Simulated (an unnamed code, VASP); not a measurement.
## Li: VASP beside the unnamed code

```
CELL_PARAMETERS angstrom
3.11100 0.00000 0.00000
-1.55550 2.69421 0.00000
0.00000 0.00000 5.09300
ATOMIC_POSITIONS crystal
Li 0.31477 0.62955 0.25000
Li 0.66667 0.33333 0.75000
```

Alike in both runs: task single point; functional r2SCAN; k mesh 18 × 18 × 10; occupations gaussian, width 0.15 eV; no spin polarisation.

|  | VASP | unnamed code |
| --- | --- | --- |
| version | VASP 6.6.1 | unnamed code |
| potentials or method | VASP PAW PBE potentials, release 64 (Li_sv) | scalar-relativistic, plane waves, PAW |
| plane-wave cutoff (eV) | 520 | 500 |
| valence electrons in the cell | 6 | 6 |

```csv
,VASP,unnamed code,unnamed code less VASP
gap on the k mesh at the Fermi level (eV),none,none,-
rms of the force components (eV/Å),0.010,0.010,0.0000
```

VASP's potentials were made for PBE, not for r2SCAN. Atom by atom the forces differ by 0.019 eV/Å (rms over components). A gap of «none» marks a metal or a gap that the smearing closes. With one functional, cell and mesh, what is left measures potentials, basis and numerics.

Noted on VASP's run: the cutoff is under 1.25 times that of the potentials, so the pressure is a little rough.

Time and hardware:

- unnamed code: 20 s of wall time on 1 thread of an Arm Neoverse V1, started by `dft run input.yaml --threads 1 --pin off --max-ram 2560MiB --backend cpu --events-out ev --progress --plain --runs-dir out`.

Each time is that of a single run on a host shared with other jobs, which can slow it. A time includes anything else that the run computed. The unnamed code was a development build.
